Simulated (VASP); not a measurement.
TaBi: single point with PBE

Crystal: TaBi.

```xyz
2
Lattice="0.0000 2.9754 2.9754 2.9754 0.0000 2.9754 2.9754 2.9754 0.0000" Properties=species:S:1:pos:R:3 pbc="T T T"
Ta    0.0000    0.0000    0.0000
Bi    1.4877    1.4877    1.4877
```

- Program: VASP 6.6.1
- Task: single point
- Functional: PBE
- Potentials or basis: VASP PAW PBE potentials, release 64 (Ta_pv, Bi_d)
- Cutoff: 500 eV
- k mesh: 10 × 10 × 10
- Occupations: gaussian, width 0.05 eV
- Spin: no spin polarisation

* Pressure: 26.7 GPa
* Band gap on the k mesh: zero (bands 13 and 14 overlap by 0.34 eV)

Levels at points of the mesh, in eV from the Fermi level:
```
           k point  band 9  band 10  band 11  band 12  band 13  band 14  band 15  band 16  band 17  band 18
(0.00, 0.00, 0.00)  -13.04    -3.35    -3.35    -3.35     0.05     0.05     2.07     6.46     6.46     6.46
(0.50, 0.00, 0.00)  -11.85    -5.09    -2.97    -2.97     0.20     0.28     0.28     3.46     3.46     3.85
(0.50, 0.50, 0.00)  -11.40    -5.56    -1.96    -1.96    -1.35     0.16     0.29     1.10     1.10     6.93
```

Wall time 34 s on 1 thread of Intel Xeon 8481C, with other jobs on the host, peak memory 0.2 GiB.

Caveat: the cell stands under pressure; spin-orbit coupling is left out, which moves the levels of the heavy elements.
